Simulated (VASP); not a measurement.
A run of VASP 6.6.1:

Contents of INCAR:

```
SYSTEM = AlMoW3
PREC = Accurate
ENCUT = 500
EDIFF = 1E-6
ISMEAR = 0
SIGMA = 0.2
LREAL = .FALSE.
LASPH = .TRUE.
NELM = 120
ALGO = Normal
ISIF = 2
LWAVE = .FALSE.
LCHARG = .FALSE.
GGA = PE
NBANDS = 38
GGA_COMPAT = .FALSE.
```

File KPOINTS:

```
regular mesh
0
G
  4 4 4
  0 0 0
```

File POSCAR:

```
AlMoW3
1.0
    6.0366235963     -0.0000000038      0.0000000000
   -3.0183117949      5.2278693894      0.0000000000
    0.0000000000      0.0000000000      3.1157826606
Al Mo W
1 1 3
Direct
    0.0000000000      0.0000000000      0.5000000000
    0.6666666667      0.3333333333      0.0000000000
    0.4740042587      0.5259957413      0.5000000000
    0.4740042587      0.9480085175      0.5000000000
    0.0519914825      0.5259957413      0.5000000000
```

Potentials or basis: VASP PAW PBE potentials, release 64 (Al, Mo_sv, W_sv).

Command:

```console
$ cat potpaw_PBE.64/Al/POTCAR potpaw_PBE.64/Mo_sv/POTCAR potpaw_PBE.64/W_sv/POTCAR > POTCAR
$ mpirun -np 1 vasp_std > vasp.out
```

Hardware: 1 thread of Intel(R) Xeon(R) Processor (Emerald Rapids), with other jobs on the host.

Estimate the wall time of this run.

It took 50 s on 1 thread of Intel(R) Xeon(R) Processor (Emerald Rapids), on a shared host, peak memory 0.24 GiB. Counts: scf iterations 15, k points 12.
